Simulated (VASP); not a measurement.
Crystal: CmAs.

```
CELL_PARAMETERS angstrom
-2.90076 -0.00644 2.93431
2.91089 -0.01963 2.94443
-0.01319 6.00281 -0.02606
ATOMIC_POSITIONS crystal
Cm 0.02721 0.01551 0.50840
Cm 0.52231 0.56184 0.02687
As 0.01045 0.91121 0.00039
As 0.54806 0.37249 0.48294
```

Base run:

* Program: VASP 6.6.1
* Functional: PBE
* Potentials or basis: VASP PAW PBE potentials, release 64 (Cm, As_d)
* Cutoff: 510 eV
* k mesh: 4 × 4 × 3, shifted
* Occupations: fermi-dirac, width 0.1 eV
* Spin: collinear spin
* Starting moments: [6.98, 7.02, -0.04, -0.05] μB

Its results: band gap on the k mesh 0.84 eV (least direct gap 0.85 eV); pressure 12.4 GPa; net moment 14.00 μB per cell; site moments Cm +6.72, +6.73; As -0.07 μB; largest force 4.194 eV/Å.

Problem. The run is repeated on the same cell with these changes: moments at the start from [6.98, 7.02, -0.04, -0.05] to [7.0, -7.0, 0.0, 0.0]. What comes out?

Solution. Band gap on the k mesh 0.76 eV (least direct gap 1.05 eV); pressure 12.2 GPa; net moment 0.00 μB per cell; site moments Cm +6.67, -6.68; As +0.04, -0.04 μB; largest force 4.198 eV/Å.

Caveats: the magnetic or orbital state may not be the lowest; spin-orbit coupling is left out, which moves the levels of the heavy elements; a shifted mesh leaves out Γ, where band edges can lie; forces of over 1 eV/Å act on the atoms, so gaps and moduli don't describe the material at rest; the stress differs along the axes, from -1 to 22 GPa (at least some runs); the stress differs along the axes, from -1 to 21 GPa (at least some runs).

A k mesh can miss the band edges.

Run times: of two timed runs behind this (PBE single point; inputs of 4 atoms), the shorter took 8.8 min of wall time and the longer 15 min, on one MPI rank of Intel Xeon Platinum 8259CL (Skylake/Cascade Lake). Launch command: `mpirun -np 1 vasp_std > vasp.out`. The hosts were shared with other jobs.
